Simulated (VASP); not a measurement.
# SnO in VASP: single point with PBE+D3(BJ)

Aim: the single point of SnO with PBE+D3(BJ).

All numbers are computed with VASP 6.6.1; they aren't measurements. Logs are shortened: lines on timing, memory, paths and dates and some standing lists are left out, and cuts for length are marked.

### Step 1. The cell of the first run

The cell holds a slab with vacuum, 8 atoms: a = 3.820 Å, b = 3.820 Å, c = 22.226 Å, α = 90.00°, β = 90.00°, γ = 90.00°.

### Step 2. Single point, PBE+D3(BJ) (layers slid over each other)

Contents of INCAR:

```
  PREC = Accurate
  ENCUT = 1000
  EDIFF = 1E-6
  ISMEAR = 0
  SIGMA = 0.05
  LREAL = False
  LASPH = True
  NELM = 120
  ALGO = Normal
  ISIF = 2
  LWAVE = False
  LCHARG = False
  LDIPOL = True
  IDIPOL = 3
  DIPOL = 0.5 0.5 0.408
  GGA = PE
  IVDW = 12
  NBANDS = 50
  GGA_COMPAT = False
  NELMDL = -8
```

Contents of KPOINTS:

```
regular mesh
0
Gamma
  7 7 1
```

Contents of POSCAR:

```
SnO
1.0
    3.8201527101      0.0002954416      0.0000000000
   -0.0003145269      3.8201527086      0.0000000000
    0.0000000000      0.0000000000     22.2260751773
Sn O
4 4
Direct
    0.9999452874      0.9999452874      0.2024648960
    0.4999452874      0.4999452874      0.3087831537
    0.9999452874      0.9999452874      0.5067488299
    1.4999452874      1.4999452874      0.6130670876
    0.9999461031      0.4999461031      0.2556240249
    0.4999461031      0.9999461031      0.2556240249
    0.9999444717      1.4999444717      0.5599079587
    1.4999444717      0.9999444717      0.5599079587
```

Potentials or basis: VASP PAW PBE potentials, release 64 (Sn_d, O_h).

The run is started by

```
$ cat potpaw_PBE.64/Sn_d/POTCAR potpaw_PBE.64/O_h/POTCAR > POTCAR
$ mpirun -np 1 vasp_std > vasp.out
```

OUTCAR:

```text
PREC = Accurate
   ENCUT = 1000
   EDIFF = 1E-6
   ISMEAR = 0
   LREAL = False
   LASPH = True
   NELM = 120
   ISIF = 2
   GGA = PE
   IVDW = 12
   NELMDL = -8
 IVDW          = 12

 ion  position               nearest neighbor table
   1  1.000  1.000  0.202-   6 2.25   5 2.25   6 2.25   5 2.25   2 3.59   2 3.59   2 3.59   2 3.59

   2  0.500  0.500  0.309-   5 2.25   6 2.25   5 2.25   6 2.25   1 3.59   1 3.59   1 3.59   1 3.59

   3  1.000  1.000  0.507-   8 2.25   7 2.25   8 2.25   7 2.25   4 3.59   4 3.59   4 3.59   4 3.59

   4  0.500  0.500  0.613-   7 2.25   8 2.25   7 2.25   8 2.25   3 3.59   3 3.59   3 3.59   3 3.59

   5  1.000  0.500  0.256-   2 2.25   1 2.25   2 2.25   1 2.25
   6  0.500  1.000  0.256-   2 2.25   1 2.25   2 2.25   1 2.25
   7  1.000  0.500  0.560-   3 2.25   4 2.25   3 2.25   4 2.25
   8  0.500  1.000  0.560-   3 2.25   4 2.25   3 2.25   4 2.25

  LATTYP: Found a simple tetragonal cell.
 ALAT       =     3.8201527215
 C/A-ratio  =     5.8181116823

  Lattice vectors:

 A1 = (   3.8201527101,   0.0002954416,   0.0000000000)
 A2 = (  -0.0003145269,   3.8201527086,   0.0000000000)
 A3 = (   0.0000000000,   0.0000000000,  22.2260751773)

Analysis of symmetry for initial positions (statically):
=====================================================================
 Subroutine PRICEL returns:
 Original cell was already a primitive cell.

 Routine SETGRP: Setting up the symmetry group for a
 simple tetragonal supercell.

 Subroutine GETGRP returns: Found 16 space group operations
 (whereof  2 operations were pure point group operations)
 out of a pool of 16 trial point group operations.

The static configuration has the point symmetry C_1h.
 The point group associated with its full space group is D_4h.

Analysis of symmetry for dynamics (positions and initial velocities):
=====================================================================
 Subroutine PRICEL returns:
 Original cell was already a primitive cell.

 Routine SETGRP: Setting up the symmetry group for a
 simple tetragonal supercell.

 Subroutine GETGRP returns: Found 16 space group operations
 (whereof  2 operations were pure point group operations)
 out of a pool of 16 trial point group operations.

The dynamic configuration has the point symmetry C_1h.
 The point group associated with its full space group is D_4h.

 Subroutine INISYM returns: Found 16 space group operations
 (whereof  2 operations are pure point group operations),
 and found     1 'primitive' translations

----------------------------------------------------------------------------------------

                                     Primitive cell

  volume of cell :     324.3577

  direct lattice vectors                    reciprocal lattice vectors
     3.820152710  0.000295442  0.000000000     0.261769638  0.000021552  0.000000000
    -0.000314527  3.820152709  0.000000000    -0.000020245  0.261769639  0.000000000
     0.000000000  0.000000000 22.226075177     0.000000000  0.000000000  0.044992199

  length of vectors
     3.820152722  3.820152722 22.226075177     0.261769639  0.261769639  0.044992199

  position of ions in fractional coordinates (direct lattice)
     0.999945287  0.999945287  0.202464896
     0.499945287  0.499945287  0.308783154
     0.999945287  0.999945287  0.506748830
     0.499945287  0.499945287  0.613067088
     0.999946103  0.499946103  0.255624025
     0.499946103  0.999946103  0.255624025
     0.999944472  0.499944472  0.559907959
     0.499944472  0.999944472  0.559907959

  ion indices of the primitive-cell ions
   primitive index   ion index
                 1           1
                 2           2
                 3           3
                 4           4
                 5           5
                 6           6
                 7           7
                 8           8

----------------------------------------------------------------------------------------

 KPOINTS: regular mesh

Automatic generation of k-mesh.
 Grid dimensions read from file:
 generate k-points for:    7    7    1

 Generating k-lattice:

  Cartesian coordinates                     Fractional coordinates (reciprocal lattice)
     0.037395663  0.000003079  0.000000000     0.142857143  0.000000000  0.000000000
    -0.000002892  0.037395663  0.000000000     0.000000000  0.142857143  0.000000000
     0.000000000  0.000000000  0.044992199     0.000000000  0.000000000  1.000000000

  Length of vectors
     0.037395663  0.037395663  0.044992199

  Shift w.r.t. Gamma in fractional coordinates (k-lattice)
     0.000000000  0.000000000  0.000000000

 Subroutine IBZKPT returns following result:
 ===========================================

 Found     10 irreducible k-points:

 Following reciprocal coordinates:
            Coordinates               Weight
  0.000000  0.000000  0.000000      1.000000
  0.142857  0.000000  0.000000      4.000000
  0.285714  0.000000  0.000000      4.000000
  0.428571  0.000000  0.000000      4.000000
  0.142857  0.142857  0.000000      4.000000
  0.285714  0.142857  0.000000      8.000000
  0.428571  0.142857  0.000000      8.000000
  0.285714  0.285714  0.000000      4.000000
  0.428571  0.285714  0.000000      8.000000
  0.428571  0.428571  0.000000      4.000000
   k-points           NKPTS =     10   k-points in BZ     NKDIM =     10   number of bands    NBANDS=     50
   number of dos      NEDOS =    301   number of ions     NIONS =      8
   total plane-waves  NPLWV = 384000
   dimension x,y,z NGX =    40 NGY =   40 NGZ =  240
   dimension x,y,z NGXF=    80 NGYF=   80 NGZF=  480
   ions per type =               4   4
   NGX,Y,Z   is equivalent  to a cutoff of  17.41, 17.41, 17.95 a.u.
   NGXF,Y,Z  is equivalent  to a cutoff of  34.81, 34.81, 35.90 a.u.
 SYSTEM =  unknown system
   PREC   = accura    normal or accurate (medium, high low for compatibility)
   ISTART =      0    job   : 0-new  1-cont  2-samecut
   ICHARG =      2    charge: 1-file 2-atom 10-const
   ISPIN  =      1    spin polarized calculation?
   LNONCOLLINEAR =      F non collinear calculations
   LSORBIT =      F    spin-orbit coupling
   LASPH  =      T    aspherical Exc in radial PAW
   ENCUT  = 1000.0 eV  73.50 Ry    8.57 a.u.   9.85  9.85 57.31*2*pi/ulx,y,z
   NELM   =    120;   NELMIN=  2; NELMDL= -8     # of ELM steps
   EDIFF  = 0.1E-05   stopping-criterion for ELM
   LREAL  =      F    real-space projection
   EDIFFG = 0.1E-04   stopping-criterion for IOM
   NSW    =      0    number of steps for IOM
   IBRION =     -1    ionic relax: 0-MD 1-quasi-New 2-CG
   NFREE  =      0    steps in history (QN), initial steepest desc. (CG)
   ISIF   =      2    stress and relaxation
   ISYM   =      2    0-nonsym 1-usesym 2-fastsym
   POTIM  = 0.5000    time-step for ionic-motion
   TEBEG  =    0.0;   TEEND  =   0.0 temperature during run
   PSTRESS=    0.0 pullay stress
   NELECT =      80.0000    total number of electrons
   NUPDOWN=      -1.0000    fix difference up-down
   EMIN   =  10.00;   EMAX   =-10.00  energy-range for DOS
   EFERMI =   0.00;   METHOD = LEGACY
   ISMEAR =     0;   SIGMA  =   0.05  broadening in eV -4-tet -1-fermi 0-gaus
   EFERMI_NEDOS =   21; number of points for ismear=-14 and -15
   IALGO  =     38    algorithm
   IMIX   =      4    mixing-type and parameters
     AMIX     =   0.40;   BMIX     =  1.00
     AMIX_MAG =   1.60;   BMIX_MAG =  1.00
  volume/ion in A,a.u.               =      40.54       273.61
  Fermi-wavevector in a.u.,A,eV,Ry     =   1.026668  1.940121 14.341186  1.054047
  Thomas-Fermi vector in A             =   2.160573
   LORBIT       =      0    0 simple, 1 ext, 2 COOP (PROOUT), +10 PAW based schemes
   GGA     = PE    functional components
   LHFCALC =     F    Hartree Fock is set to
   AEXX    =    0.0000 exact exchange contribution
   IVDW    =    12    specifies the selected vdW correction
   LEPSILON=     F    determine dielectric tensor
   LRPA    =     F    only Hartree local field effects (RPA)
 non-spin polarized calculation
 Gauss-broadening in eV      SIGMA  =   0.05
  energy-cutoff  :     1000.00
  volume of cell :      324.36
 maximum number of plane-waves:     23352
 NGX is ok and might be reduce to    40

 dipolmoment           0.000000      0.000000      0.000203 electrons x Angstroem

 number of electron      79.9999988 magnetization

 dipolmoment           0.000000      0.000000     -0.000005 electrons x Angstroem

 Free energy of the ion-electron system (eV)
  ---------------------------------------------------
  ext. energy  EPLUGINS =         0.00000000
  ---------------------------------------------------
  free energy    TOTEN  =       -45.21840819 eV

  energy without entropy =      -45.21840819  energy(sigma->0) =      -45.21840819

 E-fermi :   0.1119     XC(G=0):  -5.3508

 val. band max:       -0.1885048592   @ k =   0.1429   0.1429   0.0000
 cond. band min:       2.4223700236   @ k =   0.0000   0.0000   0.0000
 fundamental gap:      2.6108748828
 Fermi energy:         0.1118619684

 k-point     1 :       0.0000    0.0000    0.0000
  band No.  band energies     occupation
      1     -20.9661      2.00000
      2     -20.9661      2.00000
      3     -20.6057      2.00000
      4     -20.6056      2.00000
      5     -20.5675      2.00000
      6     -20.5675      2.00000
[... 42 lines left out ...]
     49       5.3076      0.00000
     50       5.3076      0.00000

 k-point     2 :       0.1429    0.0000    0.0000
  band No.  band energies     occupation
      1     -20.9571      2.00000
      2     -20.9571      2.00000
      3     -20.6063      2.00000
      4     -20.6062      2.00000
      5     -20.5693      2.00000
      6     -20.5692      2.00000
[... 416 lines left out ...]
 k-point    10 :       0.4286    0.4286    0.0000
  band No.  band energies     occupation
      1     -20.9067      2.00000
      2     -20.9065      2.00000
      3     -20.8928      2.00000
      4     -20.8926      2.00000
      5     -20.5721      2.00000
      6     -20.5720      2.00000
[... 42 lines left out ...]
     49       6.0620      0.00000
     50       6.2078      0.00000

------------------------ aborting loop because EDIFF is reached ----------------------------------------

 vacuum level on the upper side and lower side of the slab       (xc-potential included)        -0.169        -0.168

 Edisp (eV)   -1.22326

 E8    (eV) :    -0.5411

  FORCE on cell =-STRESS in cart. coord.  units (eV):
  Direction    XX          YY          ZZ          XY          YZ          ZX
  --------------------------------------------------------------------------------------
  -------------------------------------------------------------------------------------
  Total       0.18535     0.18535    -0.21914    -0.00000     0.00000     0.00000
  in kB       0.91555     0.91555    -1.08245    -0.00000     0.00000     0.00000
  external pressure =        0.25 kB  Pullay stress =        0.00 kB

 VOLUME and BASIS-vectors are now :
 -----------------------------------------------------------------------------
  energy-cutoff  :     1000.00
  volume of cell :      324.36
      direct lattice vectors                 reciprocal lattice vectors
     3.820152710  0.000295442  0.000000000     0.261769638  0.000021552  0.000000000
    -0.000314527  3.820152709  0.000000000    -0.000020245  0.261769639  0.000000000
     0.000000000  0.000000000 22.226075177     0.000000000  0.000000000  0.044992199

 POSITION                                       TOTAL-FORCE (eV/Angst)
 -----------------------------------------------------------------------------------
      3.81963      3.82024      4.50000        -0.000000      0.000000     -0.074211
      1.90971      1.91002      6.86304        -0.000000     -0.000000      0.170778
      3.81963      3.82024     11.26304        -0.000000      0.000000     -0.170778
      1.90971      1.91002     13.62608        -0.000000      0.000000      0.074211
      3.81979      1.91017      5.68152         0.000000     -0.000000      0.009341
      1.90956      3.82009      5.68152        -0.000000     -0.000000      0.009341
      3.81978      1.91016     12.44456         0.000000      0.000000     -0.009341
      1.90955      3.82009     12.44456         0.000000      0.000000     -0.009341
 -----------------------------------------------------------------------------------
    total drift:                                0.000005      0.000005     -0.000512

  FREE ENERGIE OF THE ION-ELECTRON SYSTEM (eV)
  ---------------------------------------------------
  free  energy   TOTEN  =       -46.4416645894 eV

  energy  without entropy=      -46.4416645894  energy(sigma->0) =      -46.44166459

 vacuum level on the upper side and lower side of the slab         4.869         4.871
```

Run time: 8.5 min. Hardware: 1 thread of Intel Xeon 6975P-C (Granite Rapids), shared host; peak memory 0.9 GiB.

What came out:

| Item | Value |
| --- | --- |
| Free energy | -46.4417 eV |
| Largest force | 0.171 eV/Å |
| Band gap on the k mesh | 2.61 eV (least direct gap 2.63 eV) |
| Dispersion energy per atom | -0.153 eV |

Forces on the atoms (eV/Å):
```
Sn   0.000  0.000 -0.074
Sn   0.000  0.000  0.171
Sn   0.000  0.000 -0.171
Sn   0.000  0.000  0.074
O    0.000  0.000  0.009
O    0.000  0.000  0.009
O    0.000  0.000 -0.009
O    0.000  0.000 -0.009
```

Levels at points of the mesh, in eV from the valence-band top:
```csv
k point,band 37,band 38,band 39,band 40,band 41,band 42,band 43,band 44
"(0.00, 0.00, 0.00)",-1.87,-1.87,-0.46,-0.02,2.61,2.94,2.95,3.74
```

Caveat: the cell differs from its parent crystal (layers slid over each other); spin-orbit coupling is left out, which moves the levels of the heavy elements.
